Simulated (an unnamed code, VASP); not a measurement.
# CrCdB3: VASP beside the unnamed code

File INCAR:

```
  ALGO = Normal
  EDIFF = 1E-7
  EDIFFG = -0.04
  ENCUT = 600
  GGA = PE
  IBRION = 2
  ISIF = 3
  ISMEAR = 0
  ISPIN = 2
  LASPH = T
  LCHARG = F
  LMAXMIX = 4
  LORBIT = 11
  LREAL = F
  LWAVE = F
  MAGMOM = 3.25 0 0 0 0
  NELM = 150
  NSW = 90
  PREC = Accurate
  SIGMA = 0.1
```

Contents of KPOINTS:

```
k-points
0
Gamma
  6 6 6
```

POSCAR

```
CrCdB3
1.0
    3.7358727034      0.0000000000      0.0000000000
    0.0000000000      3.7358727034      0.0000000000
    0.0000000000      0.0000000000      3.7358727034
Cr Cd B
1 1 3
Direct
    0.0000000000      0.0000000000      0.0000000000
    0.5000000000      0.5000000000      0.5000000000
    0.0000000000      0.5000000000      0.5000000000
    0.5000000000      0.0000000000      0.5000000000
    0.5000000000      0.5000000000      0.0000000000
```

Input for the unnamed code:

```yaml
crystal:
  lattice:
    - [3.7358727034, 0.0, 0.0]
    - [0.0, 3.7358727034, 0.0]
    - [0.0, 0.0, 3.7358727034]
  atoms:
    - { symbol: Cr, position: [0.0, 0.0, 0.0], spin: 3.25 }
    - { symbol: Cd, position: [0.5, 0.5, 0.5] }
    - { symbol: B, position: [0.0, 0.5, 0.5] }
    - { symbol: B, position: [0.5, 0.0, 0.5] }
    - { symbol: B, position: [0.5, 0.5, 0.0] }
basis:
  ecutwfc: 420
kpoints:
  mp_grid: { grid: [6, 6, 6] }
hamiltonian:
  xc: pbe
scf:
  occupations: { method: gaussian, width: 0.1 }
  lower_state_search: "off"
output:
  forces: true
  stress: true
  eigenvalues: true
  populations: true
magnetization:
  spin_polarized: true
relax:
  adjacent_minimum: "off"
  f_tol: 0.04
  max_steps: 70
  cell: { stress_tol: 0.4 }
```

Alike in both runs: task relaxation of cell and atoms; functional PBE; k mesh 6 × 6 × 6; occupations gaussian, width 0.1 eV; collinear spin.

```csv
,VASP,unnamed code
version,VASP 6.6.1,unnamed code
potentials or method,"VASP PAW PBE potentials, release 64 (Cr_pv, Cd, B), cutoff 600 eV","scalar-relativistic, plane waves, PAW"
valence electrons in the cell,33,43
```

|  | VASP | unnamed code | unnamed code less VASP |
| --- | --- | --- | --- |
| gap on the k mesh at the Fermi level, each at its own relaxed structure (eV) | none | none | - |
| net moment per atom (μB) | 0.84 | 0.84 | +0.001 |
| size of the moment on the site where the two differ most (μB) | 3.89 | 3.98 | +0.094 |
| relaxed volume (Å³/atom) | 16.27 | 16.12 | -0.148 |
| relaxed cell length with the largest relative difference (Å) | 4.333 | 4.320 | -0.0131 |

Site moments also hang on the region over which each program counts them. A gap of «none» marks a metal or a gap that the smearing closes. VASP's potentials hold 33 valence electrons a cell and the unnamed code's 43, so a difference there can come from the potentials and not from the codes.

Noted on VASP's run: the volume moved by over 15 %.

Time and hardware:

- unnamed code: 51 s of wall time on 1 thread of an Arm Neoverse V1, started by `dft run input.yaml --threads 1 --pin off --max-ram 2560MiB --backend cpu --events-out ev --progress --plain --runs-dir out`.

Each run was timed once on a host shared with other jobs, which can slow it. The unnamed code's time covers its whole relaxation, of 9 steps. The unnamed code was a development build.
